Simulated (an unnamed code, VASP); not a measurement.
Two plane-wave programs on TaWC2

```
W Ta C
1.0
     1.57186    0.90751    5.10162
    -1.57186    0.90751    5.10162
     0.00000   -1.81502    5.10162
W Ta C
1 1 2
Direct
  0.00000 0.00000 0.00000
  0.50000 0.50000 0.50000
  0.25093 0.25093 0.25093
  0.74907 0.74907 0.74907
```

Alike in both runs: task relaxation of cell and atoms; functional PBEsol; k mesh 10 × 10 × 10; occupations fermi-dirac, width 0.05 eV; no spin polarisation; Hubbard terms Ta d U = 4.0 eV, W d U = 4.0 eV.

|  | VASP | unnamed code |
| --- | --- | --- |
| version | VASP 6.6.1 | unnamed code |
| potentials or method | VASP PAW PBE potentials, release 64 (W_sv, Ta_pv, C) | unnamed-code PAW |
| plane-wave cutoff (eV) | 600 | 420 |
| valence electrons in the cell | 33 | 35 |

```tsv
	VASP	unnamed code	unnamed code less VASP
gap on the k mesh at the Fermi level, each at its own relaxed structure (eV)	none	none	-
relaxed volume (Å³/atom)	10.90	10.64	-0.260
relaxed length of the cell vector where the two differ most in proportion (Å)	5.415	5.365	-0.0502
```

VASP's potentials were made for PBE, not for PBEsol. The programs project onto different local orbitals, so the same U acts differently, and such runs can settle in different states. A gap of «none» marks a metal or a gap that the smearing closes. VASP's potentials hold 33 valence electrons a cell and the unnamed code's 35, so a difference there can come from the potentials and not from the codes.

Spin-orbit coupling is off throughout. Noted on VASP's run: too few bands were computed for a metal, which touches its energy and stress. Noted on the unnamed code's run: the plane-wave basis is chosen anew once the cell has moved, so the energies of steps on either side of that aren't comparable.

Run times:

|  | VASP | unnamed code |
| --- | --- | --- |
| wall time | not given | 19 s |
| run on | 1 core | 2 threads |
| processor | Intel Xeon 6975P-C (Granite Rapids) | AMD EPYC 9R45 (Zen 5) |
| launch command | `mpirun -np 1 vasp_std > vasp.out` | `dft run input.yaml --threads 2 --pin off --max-ram 5632MiB --backend cpu --events-out ev --progress --plain --runs-dir out` |

Each run was timed once on a shared host, so it is rough. The unnamed code's time covers its whole relaxation, of 8 steps. The unnamed code was a development build. These times show the scale of the cost.
